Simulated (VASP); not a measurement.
# Sb in VASP: single point with PBE

Aim: the single point of Sb with PBE.

All numbers are computed with VASP 6.6.1; they aren't measurements. Logs are shortened: lines on timing, memory, paths and dates and some standing lists are left out, and cuts for length are marked.

## Step 1: The cell of the first run

The cell holds a slab with vacuum, 6 atoms: a = 3.388 Å, b = 4.792 Å, c = 24.471 Å, α = 90.00°, β = 90.00°, γ = 90.00°.

## Step 2: Single point, PBE

The input, POSCAR:

```
Sb
1.0
    3.3884663838      0.0000000000      0.0000000000
    0.0000000000      4.7920151155      0.0000000000
    0.0000000000      0.0000000000     24.4712000000
Sb
6
Direct
    0.2500000000      0.2500000000      0.3269155996
    0.7500000000      0.7500000000      0.3961493597
    0.2500000000      0.2500000000      0.4653831199
    0.7500000000      0.7500000000      0.5346168801
    0.2500000000      0.2500000000      0.6038506403
    0.7500000000      0.7500000000      0.6730844004
```

The input, INCAR.step1:

```
SYSTEM = Sb
ALGO = Normal
DIPOL = 0.5 0.5 0.500
EDIFF = 1E-6
ENCUT = 520
GGA = PE
IDIPOL = 3
ISIF = 2
ISMEAR = -1
LASPH = .TRUE.
LCHARG = .TRUE.
LDIPOL = .TRUE.
LREAL = .FALSE.
LWAVE = .FALSE.
NBANDS = 24
NELM = 80
PREC = Accurate
SIGMA = 0.08
```

The input, KPOINTS.step1:

```
k-points
0
G
  10 7 1
  0 0 0
```

The input, INCAR.step2:

```
SYSTEM = Sb
ALGO = Normal
DIPOL = 0.5 0.5 0.500
EDIFF = 1E-6
ENCUT = 520
GGA = PE
ICHARG = 11
IDIPOL = 3
ISIF = 2
ISMEAR = -5
LASPH = .TRUE.
LCHARG = .FALSE.
LDIPOL = .TRUE.
LORBIT = 10
LREAL = .FALSE.
LWAVE = .FALSE.
NEDOS = 1001
NELM = 80
PREC = Accurate
SIGMA = 0.08
```

The input, KPOINTS.step2:

```
k-points
0
G
  15 11 1
  0 0 0
```

Potentials or basis: VASP PAW PBE potentials, release 64 (Sb).

Launch:

```bash
$ cat potpaw_PBE.64/Sb/POTCAR > POTCAR
$ cp INCAR.step1 INCAR
$ cp KPOINTS.step1 KPOINTS
$ mpirun -np 1 vasp_std > vasp.out
$ cp INCAR.step2 INCAR
$ cp KPOINTS.step2 KPOINTS
$ mpirun -np 1 vasp_std > vasp.out
```

OUTCAR:

```text
SYSTEM = Sb
   EDIFF = 1E-6
   ENCUT = 520
   GGA = PE
   ICHARG = 11
   ISIF = 2
   ISMEAR = -5
   LASPH = .TRUE.
   LORBIT = 10
   LREAL = .FALSE.
   NELM = 80
   PREC = Accurate

 ion  position               nearest neighbor table
   1  0.250  0.250  0.327-   3 3.39   2 3.39   2 3.39   2 3.39   2 3.39
   2  0.750  0.750  0.396-   1 3.39   1 3.39   1 3.39   1 3.39   3 3.39   3 3.39   3 3.39   3 3.39
                             4 3.39
   3  0.250  0.250  0.465-   1 3.39   2 3.39   2 3.39   2 3.39   2 3.39   4 3.39   4 3.39   4 3.39
                             4 3.39   5 3.39
   4  0.750  0.750  0.535-   6 3.39   5 3.39   5 3.39   5 3.39   5 3.39   3 3.39   3 3.39   3 3.39
                             3 3.39   2 3.39
   5  0.250  0.250  0.604-   6 3.39   6 3.39   6 3.39   6 3.39   4 3.39   4 3.39   4 3.39   4 3.39
                             3 3.39
   6  0.750  0.750  0.673-   4 3.39   5 3.39   5 3.39   5 3.39   5 3.39

  LATTYP: Found a simple orthorhombic cell.
 ALAT       =     3.3884663838
 B/A-ratio  =     1.4142135623
 C/A-ratio  =     7.2219102178

  Lattice vectors:

 A1 = (   3.3884663838,   0.0000000000,   0.0000000000)
 A2 = (   0.0000000000,   4.7920151155,   0.0000000000)
 A3 = (   0.0000000000,   0.0000000000,  24.4712000000)

Analysis of symmetry for initial positions (statically):
=====================================================================
 Subroutine PRICEL returns:
 Original cell was already a primitive cell.

 Routine SETGRP: Setting up the symmetry group for a
 simple orthorhombic supercell.

 Subroutine GETGRP returns: Found  8 space group operations
 (whereof  2 operations were pure point group operations)
 out of a pool of  8 trial point group operations.

The static configuration has the point symmetry S_2 .
 The point group associated with its full space group is D_2h.

Analysis of symmetry for dynamics (positions and initial velocities):
=====================================================================
 Subroutine PRICEL returns:
 Original cell was already a primitive cell.

 Routine SETGRP: Setting up the symmetry group for a
 simple orthorhombic supercell.

 Subroutine GETGRP returns: Found  8 space group operations
 (whereof  2 operations were pure point group operations)
 out of a pool of  8 trial point group operations.

The dynamic configuration has the point symmetry S_2 .
 The point group associated with its full space group is D_2h.

 Subroutine INISYM returns: Found  8 space group operations
 (whereof  2 operations are pure point group operations),
 and found     1 'primitive' translations

----------------------------------------------------------------------------------------

                                     Primitive cell

  volume of cell :     397.3531

  direct lattice vectors                    reciprocal lattice vectors
     3.388466384  0.000000000  0.000000000     0.295118761  0.000000000  0.000000000
     0.000000000  4.792015115  0.000000000     0.000000000  0.208680477  0.000000000
     0.000000000  0.000000000 24.471200000     0.000000000  0.000000000  0.040864363

  length of vectors
     3.388466384  4.792015115 24.471200000     0.295118761  0.208680477  0.040864363

  position of ions in fractional coordinates (direct lattice)
     0.250000000  0.250000000  0.326915600
     0.750000000  0.750000000  0.396149360
     0.250000000  0.250000000  0.465383120
     0.750000000  0.750000000  0.534616880
     0.250000000  0.250000000  0.603850640
     0.750000000  0.750000000  0.673084400

  ion indices of the primitive-cell ions
   primitive index   ion index
                 1           1
                 2           2
                 3           3
                 4           4
                 5           5
                 6           6

----------------------------------------------------------------------------------------

 KPOINTS: k-points

Automatic generation of k-mesh.
 Grid dimensions read from file:
 generate k-points for:   15   11    1

 Generating k-lattice:

  Cartesian coordinates                     Fractional coordinates (reciprocal lattice)
     0.019674584  0.000000000  0.000000000     0.066666667  0.000000000  0.000000000
     0.000000000  0.018970952  0.000000000     0.000000000  0.090909091  0.000000000
     0.000000000  0.000000000  0.040864363     0.000000000  0.000000000  1.000000000

  Length of vectors
     0.019674584  0.018970952  0.040864363

  Shift w.r.t. Gamma in fractional coordinates (k-lattice)
     0.000000000  0.000000000  0.000000000

 TETIRR: Found    457 inequivalent tetrahedra from      990

 Subroutine IBZKPT returns following result:
 ===========================================

 Found     48 irreducible k-points:

 Following reciprocal coordinates:
            Coordinates               Weight
  0.000000  0.000000  0.000000      1.000000
  0.066667  0.000000  0.000000      2.000000
  0.133333  0.000000  0.000000      2.000000
  0.200000  0.000000  0.000000      2.000000
  0.266667  0.000000  0.000000      2.000000
  0.333333  0.000000  0.000000      2.000000
[... 16 lines left out ...]
  0.400000  0.181818  0.000000      4.000000
  0.466667  0.181818  0.000000      4.000000
 [... further k-points ...]
   k-points           NKPTS =     48   k-points in BZ     NKDIM =     48   number of bands    NBANDS=     19
   number of dos      NEDOS =   1001   number of ions     NIONS =      6
   total plane-waves  NPLWV = 193536
   dimension x,y,z NGX =    28 NGY =   36 NGZ =  192
   dimension x,y,z NGXF=    56 NGYF=   72 NGZF=  384
   ions per type =               6
   NGX,Y,Z   is equivalent  to a cutoff of  13.74, 12.49, 13.04 a.u.
   NGXF,Y,Z  is equivalent  to a cutoff of  27.47, 24.98, 26.09 a.u.
 SYSTEM =  Sb
   PREC   = accura    normal or accurate (medium, high low for compatibility)
   ISTART =      0    job   : 0-new  1-cont  2-samecut
   ICHARG =     11    charge: 1-file 2-atom 10-const
   ISPIN  =      1    spin polarized calculation?
   LNONCOLLINEAR =      F non collinear calculations
   LSORBIT =      F    spin-orbit coupling
   LASPH  =      T    aspherical Exc in radial PAW
   ENCUT  =  520.0 eV  38.22 Ry    6.18 a.u.   6.30  8.91 45.50*2*pi/ulx,y,z
   NELM   =     80;   NELMIN=  2; NELMDL=  0     # of ELM steps
   EDIFF  = 0.1E-05   stopping-criterion for ELM
   LREAL  =      F    real-space projection
   EDIFFG = 0.1E-04   stopping-criterion for IOM
   NSW    =      0    number of steps for IOM
   IBRION =     -1    ionic relax: 0-MD 1-quasi-New 2-CG
   NFREE  =      0    steps in history (QN), initial steepest desc. (CG)
   ISIF   =      2    stress and relaxation
   ISYM   =      2    0-nonsym 1-usesym 2-fastsym
   POTIM  = 0.5000    time-step for ionic-motion
   TEBEG  =    0.0;   TEEND  =   0.0 temperature during run
   PSTRESS=    0.0 pullay stress
   NELECT =      30.0000    total number of electrons
   NUPDOWN=      -1.0000    fix difference up-down
   EMIN   =  10.00;   EMAX   =-10.00  energy-range for DOS
   EFERMI =   0.00;   METHOD = LEGACY
   ISMEAR =    -5;   SIGMA  =   0.08  broadening in eV -4-tet -1-fermi 0-gaus
   EFERMI_NEDOS =   21; number of points for ismear=-14 and -15
   IALGO  =     38    algorithm
   IMIX   =      4    mixing-type and parameters
     AMIX     =   0.40;   BMIX     =  1.00
     AMIX_MAG =   1.60;   BMIX_MAG =  1.00
  volume/ion in A,a.u.               =      66.23       446.91
  Fermi-wavevector in a.u.,A,eV,Ry     =   0.691921  1.307541  6.513849  0.478754
  Thomas-Fermi vector in A             =   1.773708
   LORBIT       =     10    0 simple, 1 ext, 2 COOP (PROOUT), +10 PAW based schemes
   GGA     = PE    functional components
   LHFCALC =     F    Hartree Fock is set to
   AEXX    =    0.0000 exact exchange contribution
   IVDW    =     0    specifies the selected vdW correction
   LEPSILON=     F    determine dielectric tensor
   LRPA    =     F    only Hartree local field effects (RPA)
 non-spin polarized calculation
 Fermi weights with tetrahedron method with Bloechl corrections
  energy-cutoff  :      520.00
  volume of cell :      397.35
 maximum number of plane-waves:     10770
 NGX is ok and might be reduce to    28

 number of electron      29.9999999 magnetization

 dipolmoment           0.000000      0.000000      0.000000 electrons x Angstroem

 Free energy of the ion-electron system (eV)
  ---------------------------------------------------
  ext. energy  EPLUGINS =         0.00000000
  ---------------------------------------------------
  free energy    TOTEN  =       -22.16219031 eV

  energy without entropy =      -22.16219031  energy(sigma->0) =      -22.16219031

 E-fermi :   0.9411     XC(G=0):  -4.9344

 val. band max:        0.9660830312   @ k =   0.4000   0.1818   0.0000
 cond. band min:       0.9275581669   @ k =   0.2000   0.2727   0.0000
 fundamental gap:     -0.0385248642
 Fermi energy:         0.9410687168

 k-point     1 :       0.0000    0.0000    0.0000
  band No.  band energies     occupation
      1     -11.5173      2.00000
      2     -10.6191      2.00000
      3      -9.3010      2.00000
      4      -7.8795      2.00000
      5      -6.8294      2.00000
      6      -6.5808      2.00000
[... 11 lines left out ...]
     18       2.9759      0.00000
     19       3.6469      0.00000
[... 485 lines left out ...]
 k-point    24 :       0.4667    0.1818    0.0000
  band No.  band energies     occupation
      1      -8.6806      2.00000
      2      -8.0262      2.00000
      3      -7.8700      2.00000
      4      -7.2923      2.00000
      5      -6.8957      2.00000
      6      -6.6050      2.00000
[... 11 lines left out ...]
     18       1.3546      0.00000
     19       1.5716      0.00000

 [... further k-points ...]

------------------------ aborting loop because EDIFF is reached ----------------------------------------

 vacuum level on the upper side and lower side of the slab       (xc-potential included)        -0.062        -0.062

  FORCE on cell =-STRESS in cart. coord.  units (eV):
  Direction    XX          YY          ZZ          XY          YZ          ZX
  --------------------------------------------------------------------------------------
  -------------------------------------------------------------------------------------
  Total       -3.7148743     -2.4639237     -2.3043438      0.0000000      0.0000000      0.0000000
  in kB      -14.9788364     -9.9348476     -9.2914014      0.0000000      0.0000000      0.0000000
  external PRESSURE =     -11.4016951 kB  Pullay stress =       0.0000000 kB

 VOLUME and BASIS-vectors are now :
 -----------------------------------------------------------------------------
  energy-cutoff  :      520.00
  volume of cell :      397.35
      direct lattice vectors                 reciprocal lattice vectors
     3.388466384  0.000000000  0.000000000     0.295118761  0.000000000  0.000000000
     0.000000000  4.792015115  0.000000000     0.000000000  0.208680477  0.000000000
     0.000000000  0.000000000 24.471200000     0.000000000  0.000000000  0.040864363

 POSITION                                       TOTAL-FORCE (eV/Angst)
 -----------------------------------------------------------------------------------
      0.84712      1.19800      8.00002         0.000000      0.000000      0.753943
      2.54135      3.59401      9.69425         0.000000      0.000000     -0.669304
      0.84712      1.19800     11.38848         0.000000      0.000000     -0.512188
      2.54135      3.59401     13.08272         0.000000      0.000000      0.512188
      0.84712      1.19800     14.77695         0.000000      0.000000      0.669304
      2.54135      3.59401     16.47118         0.000000     -0.000000     -0.753943
 -----------------------------------------------------------------------------------
    total drift:                               -0.000000     -0.000000     -0.000000

  FREE ENERGIE OF THE ION-ELECTRON SYSTEM (eV)
  ---------------------------------------------------
  free  energy   TOTEN  =       -22.1621903078 eV

  energy  without entropy=      -22.1621903078  energy(sigma->0) =      -22.16219031

 vacuum level on the upper side and lower side of the slab         5.132         5.132

 total charge

# of ion       s       p       d       tot
------------------------------------------
    1        1.241   1.045   0.019   2.305
    2        1.271   0.996   0.036   2.303
    3        1.259   1.023   0.038   2.320
    4        1.259   1.023   0.038   2.320
    5        1.271   0.996   0.036   2.303
    6        1.241   1.045   0.019   2.305
--------------------------------------------------
tot          7.541   6.130   0.187  13.857
```

Run time: 8.2 min. Hardware: 1 thread of Intel Xeon 8481C, shared host; peak memory 0.59 GiB.

What came out:

| Quantity | Value |
| --- | --- |
| Valence electrons inside the program's atomic spheres | Sb 2.31, 2.30, 2.32 (each value once) |

Levels at points of the mesh, in eV from the Fermi level:
| k point | band 11 | band 12 | band 13 | band 14 | band 15 | band 16 | band 17 | band 18 | band 19 |
| --- | --- | --- | --- | --- | --- | --- | --- | --- | --- |
| (0.00, 0.00, 0.00) | -1.97 | -1.47 | -0.65 | -0.09 | 0.38 | 0.67 | 1.54 | 2.03 | 2.71 |

Caveat: spin-orbit coupling is left out, which moves the levels of the heavy elements.
